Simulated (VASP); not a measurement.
# Be3C2 (R-3m) in VASP: a series of runs

Be3C2 is run at these levels: r2SCAN; tasks: single point.

Everything below comes from runs of VASP 6.6.1. Logs are shortened: lines on timing, memory, paths and dates and some standing lists are left out, and cuts for length are marked.

### 1 The cell of the first run

Symmetry: R-3m, No. 166, trigonal system. Conventional cell: a = 3.064 Å, b = 3.064 Å, c = 12.737 Å, α = 90.00°, β = 90.00°, γ = 120.00°. Be (site symmetry -3m) has 6 C at 2.14 Å and 6 Be at 2.17 Å within 2.8 Å. Be (site symmetry 3m) has 7 C at 1.77 to 2.51 Å and 6 Be at 2.17 to 2.48 Å within 2.6 Å. Within 2.6 Å of C (site symmetry 3m) lie 10 Be at 1.77 to 2.51 Å and 1 C at 1.83 Å.

### 2 Single point, r2SCAN

POSCAR reads:

```
Be3C2
1.0
    1.5318621255      0.8844210105      4.2455433176
   -1.5318621255      0.8844210105      4.2455433176
    0.0000000000     -1.7688420210      4.2455433176
Be C
3 2
Direct
    0.0000000000      0.0000000000      0.0000000000
    0.2349828020      0.2349828020      0.2349828020
    0.7650171980      0.7650171980      0.7650171980
    0.4282117375      0.4282117375      0.4282117375
    0.5717882625      0.5717882625      0.5717882625
```

INCAR.step1 reads:

```
PREC = Accurate
ENCUT = 520
ISMEAR = 0
SIGMA = 0.1
LREAL = F
LASPH = T
NELM = 100
NBANDS = 15
GGA = PE
ALGO = Normal
EDIFF = 1E-4
LWAVE = T
LCHARG = F
```

INCAR.step2 reads:

```
PREC = Accurate
ENCUT = 520
EDIFF = 1E-7
ISMEAR = 0
SIGMA = 0.1
LREAL = F
LASPH = T
NELM = 100
ALGO = Normal
ISIF = 2
LWAVE = F
LCHARG = F
METAGGA = R2SCAN
LMIXTAU = T
NBANDS = 15
ISTART = 1
```

KPOINTS reads:

```
regular mesh
0
Gamma
  6 6 6
```

Potentials or basis: VASP PAW PBE potentials, release 64 (Be, C).

The run is started by

```bash
cat potpaw_PBE.64/Be/POTCAR potpaw_PBE.64/C/POTCAR > POTCAR
cp INCAR.step1 INCAR
mpirun -np 1 vasp_std > vasp.out
cp INCAR.step2 INCAR
mpirun -np 1 vasp_std > vasp.out
```

OUTCAR:

```text
PREC = Accurate
   ENCUT = 520
   EDIFF = 1E-7
   ISMEAR = 0
   LREAL = F
   LASPH = T
   NELM = 100
   ISIF = 2
   METAGGA = R2SCAN
   ISTART = 1

 ion  position               nearest neighbor table
   1  0.000  0.000  0.000-   5 2.14   4 2.14   5 2.14   5 2.14   4 2.14   4 2.14   2 2.17   3 2.17
                             2 2.17   3 2.17   2 2.17   3 2.17
   2  0.235  0.235  0.235-   5 1.77   5 1.77   5 1.77   1 2.17   1 2.17   1 2.17
   3  0.765  0.765  0.765-   4 1.77   4 1.77   4 1.77   1 2.17   1 2.17   1 2.17
   4  0.428  0.428  0.428-   3 1.77   3 1.77   3 1.77   5 1.83   1 2.14   1 2.14   1 2.14
   5  0.572  0.572  0.572-   2 1.77   2 1.77   2 1.77   4 1.83   1 2.14   1 2.14   1 2.14

  LATTYP: Found a trigonal (rhomboedric) cell.
 ALAT       =     4.5992869183
 COS(alpha) =     0.7781352296

  Lattice vectors:

 A1 = (   1.5318621255,   0.8844210105,   4.2455433176)
 A2 = (  -1.5318621255,   0.8844210105,   4.2455433176)
 A3 = (   0.0000000000,  -1.7688420210,   4.2455433176)

Analysis of symmetry for initial positions (statically):
=====================================================================
 Subroutine PRICEL returns:
 Original cell was already a primitive cell.

 Routine SETGRP: Setting up the symmetry group for a
 trigonal (rhombohedral) supercell.

 Subroutine GETGRP returns: Found 12 space group operations
 (whereof 12 operations were pure point group operations)
 out of a pool of 12 trial point group operations.

The static configuration has the point symmetry D_3d.

Analysis of symmetry for dynamics (positions and initial velocities):
=====================================================================
 Subroutine PRICEL returns:
 Original cell was already a primitive cell.

 Routine SETGRP: Setting up the symmetry group for a
 trigonal (rhombohedral) supercell.

 Subroutine GETGRP returns: Found 12 space group operations
 (whereof 12 operations were pure point group operations)
 out of a pool of 12 trial point group operations.

The dynamic configuration has the point symmetry D_3d.

 Subroutine INISYM returns: Found 12 space group operations
 (whereof 12 operations are pure point group operations),
 and found     1 'primitive' translations

----------------------------------------------------------------------------------------

                                     Primitive cell

  volume of cell :      34.5115

  direct lattice vectors                    reciprocal lattice vectors
     1.531862126  0.884421010  4.245543318     0.326400132  0.188447204  0.078513704
    -1.531862126  0.884421010  4.245543318    -0.326400132  0.188447204  0.078513704
[... 109 lines left out ...]
   IMIX   =      4    mixing-type and parameters
     AMIX     =   0.40;   BMIX     =  1.00
     AMIX_MAG =   1.60;   BMIX_MAG =  1.00
  volume/ion in A,a.u.               =       6.90        46.58
  Fermi-wavevector in a.u.,A,eV,Ry     =   1.211890  2.290139 19.982559  1.468677
  Thomas-Fermi vector in A             =   2.347391
   LORBIT       =      0    0 simple, 1 ext, 2 COOP (PROOUT), +10 PAW based schemes
   METAGGA = R2SCAN    functional components
   LHFCALC =     F    Hartree Fock is set to
   AEXX    =    0.0000 exact exchange contribution
   IVDW    =     0    specifies the selected vdW correction
   LEPSILON=     F    determine dielectric tensor
   LRPA    =     F    only Hartree local field effects (RPA)
 non-spin polarized calculation
 Gauss-broadening in eV      SIGMA  =   0.10
  energy-cutoff  :      520.00
  volume of cell :       34.51
 maximum number of plane-waves:       940
 NGX is ok and might be reduce to    36

 number of electron      14.0000000 magnetization

 Free energy of the ion-electron system (eV)
  ---------------------------------------------------
  ext. energy  EPLUGINS =         0.00000000
  ---------------------------------------------------
  free energy    TOTEN  =       -30.39278345 eV

  energy without entropy =      -30.39278230  energy(sigma->0) =      -30.39278288

 E-fermi :   8.8471     XC(G=0): -12.1572

 val. band max:        8.5858200566   @ k =   0.5000   0.5000   0.5000
 cond. band min:       9.1156605653   @ k =   0.5000   0.5000   0.0000
 fundamental gap:      0.5298405087
 Fermi energy:         8.8470783536

 k-point     1 :       0.0000    0.0000    0.0000
  band No.  band energies     occupation
      1      -8.8299      2.00000
      2      -2.6169      2.00000
      3      -0.8384      2.00000
      4       5.9434      2.00000
      5       5.9434      2.00000
      6       7.6995      2.00000
      7       7.6995      2.00000
      8      13.0901      0.00000
      9      13.1194      0.00000
     10      13.1194      0.00000
     11      13.9628      0.00000
     12      14.8386      0.00000
     13      14.8386      0.00000
     14      15.3125      0.00000
[... 401 lines left out ...]
      2      -3.5805      2.00000
      3      -0.3537      2.00000
      4       1.2636      2.00000
      5       2.6738      2.00000
      6       5.1982      2.00000
      7       6.5357      2.00000
      8       9.9673      0.00000
      9      12.7367      0.00000
     10      13.5321      0.00000
     11      14.8273      0.00000
     12      16.5628      0.00000
     13      18.2495      0.00000
     14      19.3644      0.00000
     15      20.3223      0.00000

 [... further k-points ...]

------------------------ aborting loop because EDIFF is reached ----------------------------------------

  FORCE on cell =-STRESS in cart. coord.  units (eV):
  Direction    XX          YY          ZZ          XY          YZ          ZX
  --------------------------------------------------------------------------------------
  -------------------------------------------------------------------------------------
  Total        0.0881613      0.0881613      0.0824023      0.0000000      0.0000000      0.0000000
  in kB        4.0928458      4.0928458      3.8254883      0.0000000      0.0000000      0.0000000
  external PRESSURE =       4.0037266 kB  Pullay stress =       0.0000000 kB

 VOLUME and BASIS-vectors are now :
 -----------------------------------------------------------------------------
  energy-cutoff  :      520.00
  volume of cell :       34.51
      direct lattice vectors                 reciprocal lattice vectors
     1.531862126  0.884421010  4.245543318     0.326400132  0.188447204  0.078513704
    -1.531862126  0.884421010  4.245543318    -0.326400132  0.188447204  0.078513704
     0.000000000 -1.768842021  4.245543318     0.000000000 -0.376894408  0.078513704

 POSITION                                       TOTAL-FORCE (eV/Angst)
 -----------------------------------------------------------------------------------
      0.00000      0.00000      0.00000         0.000000      0.000000      0.000000
      0.00000      0.00000      2.99289         0.000000      0.000000      0.017370
      0.00000      0.00000      9.74374         0.000000      0.000000     -0.017370
      0.00000      0.00000      5.45397         0.000000     -0.000000      0.016125
      0.00000      0.00000      7.28266         0.000000     -0.000000     -0.016125
 -----------------------------------------------------------------------------------
    total drift:                                0.000000     -0.000000      0.000000

  FREE ENERGIE OF THE ION-ELECTRON SYSTEM (eV)
  ---------------------------------------------------
  free  energy   TOTEN  =       -30.3927834542 eV

  energy  without entropy=      -30.3927823049  energy(sigma->0) =      -30.39278288
```

OUTCAR.step1:

```text
PREC = Accurate
   ENCUT = 520
   ISMEAR = 0
   LREAL = F
[... 667 lines left out ...]
      0.00000      0.00000      2.99289         0.000000      0.000000     -0.051244
      0.00000      0.00000      9.74374         0.000000      0.000000      0.051244
      0.00000      0.00000      5.45397         0.000000     -0.000000      0.024857
      0.00000      0.00000      7.28266         0.000000      0.000000     -0.024857
 -----------------------------------------------------------------------------------
    total drift:                                0.000000     -0.000000      0.000000

  FREE ENERGIE OF THE ION-ELECTRON SYSTEM (eV)
  ---------------------------------------------------
  free  energy   TOTEN  =       -27.1534627246 eV

  energy  without entropy=      -27.1531319085  energy(sigma->0) =      -27.15329732
```

OSZICAR.step1:

```text
N       E                     dE             d eps       ncg     rms          rms(c)
DAV:   1     0.209009970258E+02    0.20901E+02   -0.66081E+03   960   0.850E+02
DAV:   2    -0.263708027797E+02   -0.47272E+02   -0.41815E+02  1362   0.165E+02
DAV:   3    -0.285856262160E+02   -0.22148E+01   -0.21922E+01  1296   0.311E+01
DAV:   4    -0.286106966193E+02   -0.25070E-01   -0.25061E-01  1080   0.397E+00
DAV:   5    -0.286110421916E+02   -0.34557E-03   -0.34555E-03  1328   0.358E-01    0.687E+00
DAV:   6    -0.273067398849E+02    0.13043E+01   -0.17290E+00  1205   0.802E+00    0.309E+00
DAV:   7    -0.271712113700E+02    0.13553E+00   -0.32834E-01  1304   0.391E+00    0.155E+00
DAV:   8    -0.271531433268E+02    0.18068E-01   -0.29218E-02  1186   0.146E+00    0.222E-01
DAV:   9    -0.271534434193E+02   -0.30009E-03   -0.26436E-03  1177   0.343E-01    0.713E-02
DAV:  10    -0.271534627246E+02   -0.19305E-04   -0.24576E-04  1044   0.120E-01
   1 F= -.27153463E+02 E0= -.27153297E+02  d E =-.330816E-03
```

It took 1.8 min on 1 thread of Intel Xeon Platinum 8259CL at 2.50GHz (Skylake/Cascade Lake), shared host; peak memory 0.21 GiB.

Results:

- Free energy: -30.3928 eV
- Pressure: 0.4 GPa
- Largest force: 0.017 eV/Å
- Band gap on the k mesh: 0.53 eV (least direct gap 0.59 eV)

Forces in eV/Å, atoms in the order of the input:
```
Be   0.000  0.000  0.000
Be   0.000  0.000  0.017
Be   0.000  0.000 -0.017
C    0.000  0.000  0.016
C    0.000  0.000 -0.016
```

Caveat: the PAW data sets were made with another functional, which shifts forces and pressure a little. A k mesh can miss the band edges.

### 3 Single point, r2SCAN

POSCAR reads:

```
Be3C2
1.0
    1.5320270402      0.8845162240      4.2470726859
   -1.5320270402      0.8845162240      4.2470726859
    0.0000000000     -1.7690324481      4.2470726859
Be C
3 2
Direct
    0.0000000000      0.0000000000      0.0000000000
    0.2350108455      0.2350108455      0.2350108455
    0.7649891545      0.7649891545      0.7649891545
    0.4281781630      0.4281781630      0.4281781630
    0.5718218370      0.5718218370      0.5718218370
```

INCAR.step1 reads:

```
PREC     = Accurate       # precision mode
ENCUT    = 520            # plane-wave cutoff, eV
ISMEAR   = 0              # smearing method
SIGMA    = 0.02           # smearing width, eV
LREAL    = F              # projectors in reciprocal space
LASPH    = T              # aspherical terms in the spheres
NELM     = 80             # most SCF steps
NBANDS   = 15             # bands
GGA      = PE             # functional
ALGO     = Normal         # electronic algorithm
EDIFF    = 1E-4           # SCF threshold, eV
LWAVE    = T              # write WAVECAR
LCHARG   = F              # write CHGCAR
```

INCAR.step2 reads:

```
PREC     = Accurate       # precision mode
ENCUT    = 520            # plane-wave cutoff, eV
EDIFF    = 1E-6           # SCF threshold, eV
ISMEAR   = 0              # smearing method
SIGMA    = 0.02           # smearing width, eV
LREAL    = F              # projectors in reciprocal space
LASPH    = T              # aspherical terms in the spheres
NELM     = 80             # most SCF steps
ALGO     = Normal         # electronic algorithm
ISIF     = 2              # what is computed and relaxed
LWAVE    = F              # write WAVECAR
LCHARG   = F              # write CHGCAR
METAGGA  = R2SCAN         # meta-GGA
LMIXTAU  = T            
NBANDS   = 15             # bands
ISTART   = 1
```

KPOINTS reads:

```
regular mesh
0
Gamma
  12 12 12
```

Potentials or basis: VASP PAW PBE potentials, release 64 (Be, C).

The run is started by

```bash
cat potpaw_PBE.64/Be/POTCAR potpaw_PBE.64/C/POTCAR > POTCAR
cp INCAR.step1 INCAR
mpirun -np 1 vasp_std > vasp.out
cp INCAR.step2 INCAR
mpirun -np 1 vasp_std > vasp.out
```

It took 8.5 min on 1 thread of Intel Xeon Platinum 8259CL at 2.50GHz (Skylake/Cascade Lake), shared host; peak memory 0.26 GiB.

Results (log left out):

| Item | Value |
| --- | --- |
| Free energy | -30.4003 eV |
| Pressure | 0.4 GPa |
| Largest force | 0.016 eV/Å |
| Band gap on the k mesh | 0.53 eV (least direct gap 0.58 eV) |

Forces in eV/Å, atoms in the order of the input:
```
Be   0.000  0.000  0.000
Be   0.000  0.000  0.016
Be   0.000  0.000 -0.016
C    0.000  0.000  0.016
C    0.000  0.000 -0.016
```

Levels at points of the mesh, in eV from the valence-band top:
| k point | band 5 | band 6 | band 7 | band 8 | band 9 | band 10 |
| --- | --- | --- | --- | --- | --- | --- |
| (0.00, 0.00, 0.00) | -2.63 | -0.89 | -0.89 | 4.51 | 4.54 | 4.54 |
| (0.50, 0.00, 0.00) | -4.69 | -4.41 | -3.85 | 0.67 | 3.80 | 4.62 |
| (0.50, 0.50, 0.00) | -6.00 | -2.58 | -1.43 | 0.53 | 3.02 | 6.37 |
| (0.50, 0.50, 0.50) | -3.11 | 0.00 | 0.00 | 0.58 | 3.20 | 3.20 |

Caveat: the PAW data sets were made with another functional, which shifts forces and pressure a little.
